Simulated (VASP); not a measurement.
## Fe: single point with LDA

Crystal: Fe.

```
CELL_PARAMETERS angstrom
-1.44300 1.44300 1.44300
1.44300 -1.44300 1.44300
1.44300 1.44300 -1.44300
ATOMIC_POSITIONS crystal
Fe 0.00000 0.00000 0.00000
```

```yaml
Program: VASP 6.6.1
Task: single point
Functional: LDA
Potentials_or_basis: VASP PAW LDA potentials, release 64 (Fe)
Cutoff: 600 eV
k_mesh: 12 × 12 × 12
Occupations: fermi-dirac, width 0.05 eV
Spin: collinear spin, ferromagnetic start
Starting_moments: "[3.5] μB"
```

```
Pressure                                              : -25.4 GPa
Net moment                                            : 2.26 μB per cell
Site moments                                          : Fe +2.23 μB
Valence electrons inside the program's atomic spheres : Fe 7.17
```

Levels at points of the mesh, in eV from the Fermi level:
Spin up:
| k point | band 3 | band 4 | band 5 | band 6 | band 7 | band 8 |
| --- | --- | --- | --- | --- | --- | --- |
| (0.00, 0.00, 0.00) | -2.21 | -2.21 | -0.96 | -0.96 | 24.28 | 24.28 |
| (0.50, 0.00, 0.00) | -0.95 | -0.79 | 0.30 | 0.40 | 6.81 | 17.73 |
| (0.50, 0.50, 0.50) | 0.05 | 0.05 | 0.05 | 9.36 | 9.36 | 9.36 |
Spin down:
```tsv
k point	band 1	band 2	band 3	band 4	band 5	band 6	band 7	band 8
(0.00, 0.00, 0.00)	-7.85	-0.35	-0.35	-0.35	1.36	1.36	24.43	24.43
(0.50, 0.00, 0.00)	-3.39	-1.52	0.77	1.28	1.59	2.44	8.17	18.04
(0.50, 0.50, 0.50)	-2.87	-2.87	2.16	2.16	2.16	9.84	9.84	9.84
```

Wall time 26 s on 1 thread of Intel Xeon 8481C, with other jobs on the host, peak memory 0.14 GiB.

Caveat: the cell stands under tension.
